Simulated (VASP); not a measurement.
# Cu (Fm-3m) in VASP: relaxation of cell and atoms with LDA

Aim: the relaxation of cell and atoms of Cu with LDA.

Everything below comes from runs of VASP 6.6.1. Logs are shortened: lines on timing, memory, paths and dates and some standing lists are left out, and cuts for length are marked.

### Step 1. The cell of the first run

Symmetry: Fm-3m, No. 225, cubic system. Conventional cell: a = 3.615 Å, b = 3.615 Å, c = 3.615 Å, α = 90.00°, β = 90.00°, γ = 90.00°. Cu (site symmetry m-3m) has 12 Cu at 2.56 Å within 3.4 Å.

### Step 2. Relaxation of cell and atoms, LDA

Input file INCAR:

```
PREC = Accurate
ENCUT = 820
EDIFF = 1E-7
ISMEAR = -1
SIGMA = 0.05
LREAL = False
LASPH = True
NELM = 120
ALGO = Normal
ISIF = 3
LWAVE = False
LCHARG = False
GGA = CA
IBRION = 2
NSW = 60
EDIFFG = -0.005
GGA_COMPAT = False
NELMIN = 4
```

Input file KPOINTS:

```
regular mesh
0
Gamma
  21 21 21
```

Input file POSCAR:

```
Cu
1.0
    0.0000000000      1.8074791684      1.8074791684
    1.8074791684      0.0000000000      1.8074791684
    1.8074791684      1.8074791684      0.0000000000
Cu
1
Direct
    0.0000000000      0.0000000000      0.0000000000
```

Potentials or basis: VASP PAW LDA potentials, release 64 (Cu_sv_GW).

Launch:

```console
$ cat potpaw_LDA.64/Cu_sv_GW/POTCAR > POTCAR
$ mpirun -np 1 vasp_std > vasp.out
```

OUTCAR:

```text
PREC = Accurate
   ENCUT = 820
   EDIFF = 1E-7
   ISMEAR = -1
   LREAL = False
   LASPH = True
   NELM = 120
   ISIF = 3
   GGA = CA
   IBRION = 2
   NSW = 60
   EDIFFG = -0.005
   NELMIN = 4

 ion  position               nearest neighbor table
   1  0.000  0.000  0.000-

  LATTYP: Found a face centered cubic cell.
 ALAT       =     3.6149583368

  Lattice vectors:

 A1 = (   0.0000000000,   1.8074791684,   1.8074791684)
 A2 = (   1.8074791684,   0.0000000000,   1.8074791684)
 A3 = (   1.8074791684,   1.8074791684,   0.0000000000)

Analysis of symmetry for initial positions (statically):
=====================================================================
 Subroutine PRICEL returns:
 Original cell was already a primitive cell.

 Routine SETGRP: Setting up the symmetry group for a
 face centered cubic supercell.

 Subroutine GETGRP returns: Found 48 space group operations
 (whereof 48 operations were pure point group operations)
 out of a pool of 48 trial point group operations.

The static configuration has the point symmetry O_h .

Analysis of symmetry for dynamics (positions and initial velocities):
=====================================================================
 Subroutine PRICEL returns:
 Original cell was already a primitive cell.

 Routine SETGRP: Setting up the symmetry group for a
 face centered cubic supercell.

 Subroutine GETGRP returns: Found 48 space group operations
 (whereof 48 operations were pure point group operations)
 out of a pool of 48 trial point group operations.

The dynamic configuration has the point symmetry O_h .

 Subroutine INISYM returns: Found 48 space group operations
 (whereof 48 operations are pure point group operations),
 and found     1 'primitive' translations

----------------------------------------------------------------------------------------

                                     Primitive cell

  volume of cell :      11.8100

  direct lattice vectors                    reciprocal lattice vectors
     0.000000000  1.807479168  1.807479168    -0.276628361  0.276628361  0.276628361
     1.807479168  0.000000000  1.807479168     0.276628361 -0.276628361  0.276628361
     1.807479168  1.807479168  0.000000000     0.276628361  0.276628361 -0.276628361

  length of vectors
     2.556161554  2.556161554  2.556161554     0.479134376  0.479134376  0.479134376

  position of ions in fractional coordinates (direct lattice)
     0.000000000  0.000000000  0.000000000

[... 89 lines left out ...]
   EFERMI =   0.00;   METHOD = LEGACY
   ISMEAR =    -1;   SIGMA  =   0.05  broadening in eV -4-tet -1-fermi 0-gaus
   EFERMI_NEDOS =   21; number of points for ismear=-14 and -15
   IALGO  =     38    algorithm
   IMIX   =      4    mixing-type and parameters
     AMIX     =   0.40;   BMIX     =  1.00
     AMIX_MAG =   1.60;   BMIX_MAG =  1.00
  volume/ion in A,a.u.               =      11.81        79.70
  Fermi-wavevector in a.u.,A,eV,Ry     =   1.918269  3.625002 50.066094  3.679754
  Thomas-Fermi vector in A             =   2.953307
   LORBIT       =      0    0 simple, 1 ext, 2 COOP (PROOUT), +10 PAW based schemes
   GGA     = CA    functional components
   LHFCALC =     F    Hartree Fock is set to
   AEXX    =    0.0000 exact exchange contribution
   IVDW    =     0    specifies the selected vdW correction
   LEPSILON=     F    determine dielectric tensor
   LRPA    =     F    only Hartree local field effects (RPA)
 conjugate gradient relaxation of ions
 non-spin polarized calculation
  energy-cutoff  :      820.00
  volume of cell :       11.81
 maximum number of plane-waves:       643
   NGX = 11   NGY = 11   NGZ = 11

--------------------------------------- Ionic step        1  -------------------------------------------

 number of electron      19.0000008 magnetization

 Free energy of the ion-electron system (eV)
  ---------------------------------------------------
  ext. energy  EPLUGINS =         0.00000000
  ---------------------------------------------------
  free energy    TOTEN  =        -4.82489824 eV

  energy without entropy =       -4.82166929  energy(sigma->0) =       -4.82328376

------------------------ aborting loop because EDIFF is reached ----------------------------------------

  FORCE on cell =-STRESS in cart. coord.  units (eV):
  Direction    XX          YY          ZZ          XY          YZ          ZX
  --------------------------------------------------------------------------------------
  -------------------------------------------------------------------------------------
  Total       -0.9942573     -0.9942573     -0.9942573     -0.0000000      0.0000000     -0.0000000
  in kB     -134.8837054   -134.8837054   -134.8837054     -0.0000000      0.0000000     -0.0000000
  external PRESSURE =    -134.8837054 kB  Pullay stress =       0.0000000 kB
[... 232 lines left out ...]
--------------------------------------- Ionic step        8  -------------------------------------------

 number of electron      18.9999999 magnetization

 Free energy of the ion-electron system (eV)
  ---------------------------------------------------
  ext. energy  EPLUGINS =         0.00000000
  ---------------------------------------------------
  free energy    TOTEN  =        -4.86738009 eV

  energy without entropy =       -4.86451186  energy(sigma->0) =       -4.86594597

 E-fermi :   8.3019     XC(G=0): -14.3603

 val. band max:        8.2167635051   @ k =   0.4762   0.2857   0.0476
 cond. band min:       8.3137127164   @ k =  -0.3333   0.1905   0.0000
 fundamental gap:      0.0969492113
 Fermi energy:         8.3018880048

 k-point     1 :       0.0000    0.0000    0.0000
  band No.  band energies     occupation
      1    -103.4759      2.00000
      2     -61.3490      2.00000
      3     -61.3490      2.00000
      4     -61.3490      2.00000
      5      -1.8063      2.00000
      6       4.9206      2.00000
      7       4.9206      2.00000
      8       4.9206      2.00000
      9       5.8831      2.00000
     10       5.8831      2.00000
     11      31.5853      0.00000
     12      34.6754      0.00000
     13      34.6754      0.00000
[... 354 lines left out ...]
  band No.  band energies     occupation
      1    -103.4560      2.00000
      2     -61.4856      2.00000
      3     -61.3729      2.00000
      4     -61.3687      2.00000
      5       2.3984      2.00000
      6       4.9196      2.00000
      7       4.9651      2.00000
      8       5.4726      2.00000
      9       6.3392      2.00000
     10       6.6974      2.00000
     11      14.7837      0.00000
     12      29.0507      0.00000
     13      31.0777      0.00000

 [... further k-points ...]
[... 5 lines left out ...]
  --------------------------------------------------------------------------------------
  -------------------------------------------------------------------------------------
  Total        0.0006474      0.0006474      0.0006474      0.0000000      0.0000000     -0.0000000
  in kB        0.0952804      0.0952804      0.0952804      0.0000000      0.0000000     -0.0000000
  external PRESSURE =       0.0952804 kB  Pullay stress =       0.0000000 kB
[... 16 lines left out ...]
  FREE ENERGIE OF THE ION-ELECTRON SYSTEM (eV)
  ---------------------------------------------------
  free  energy   TOTEN  =        -4.8673800878 eV

  energy  without entropy=       -4.8645118598  energy(sigma->0) =       -4.86594597

 reached required accuracy - stopping structural energy minimisation
```

CONTCAR:

```text
Cu
   1.00000000000000
     0.0000000000000000    1.7591039793339274    1.7591039793339274
     1.7591039793339274   -0.0000000000000000    1.7591039793339274
     1.7591039793339274    1.7591039793339274   -0.0000000000000000
  Cu
     1
Direct
     0.0000000000000000    0.0000000000000000    0.0000000000000000

  0.00000000E+00  0.00000000E+00  0.00000000E+00
```

Wall time 2.4 min (1 thread of Intel Xeon 6975P-C (Granite Rapids), shared host); peak memory 0.24 GiB.

Results:

* Free energy: -4.8674 eV
* Relaxed volume: 10.89 Å³/atom
* Relaxed cell: a = 2.488 Å, b = 2.488 Å, c = 2.488 Å, α = 60.00°, β = 60.00°, γ = 60.00°
* Space group after relaxing (to 0.1 Å): Fm-3m (No. 225)
* Energy gained by relaxing: 42.5 meV/atom
* Ionic steps: 8
* Pressure after relaxing: 0.0 GPa
* Band gap on the k mesh: zero (an odd number of electrons rules out a gap without spin polarisation)

The path:
```
step  energy change (eV)  largest force (eV/Å)  pressure (GPa)  volume (Å³)
   1              0.0000                0.0000          -13.49        11.81
   2             -0.0117                0.0000           15.12        10.19
   3             -0.0425                0.0000           -0.10        10.89
   4             -0.0425                0.0000            0.16        10.87
   5             -0.0425                0.0000            0.10        10.89
   6             -0.0424                0.0000           -0.46        10.91
   7             -0.0425                0.0000           -0.22        10.89
   8             -0.0425                0.0000            0.01        10.89
```

Final structure:
```xyz
1
Lattice="0.0000 1.7591 1.7591 1.7591 0.0000 1.7591 1.7591 1.7591 0.0000" Properties=species:S:1:pos:R:3 pbc="T T T"
Cu    0.0000    0.0000    0.0000
```

The gap in the log of VASP goes by the Fermi energy; the results here count the filled bands.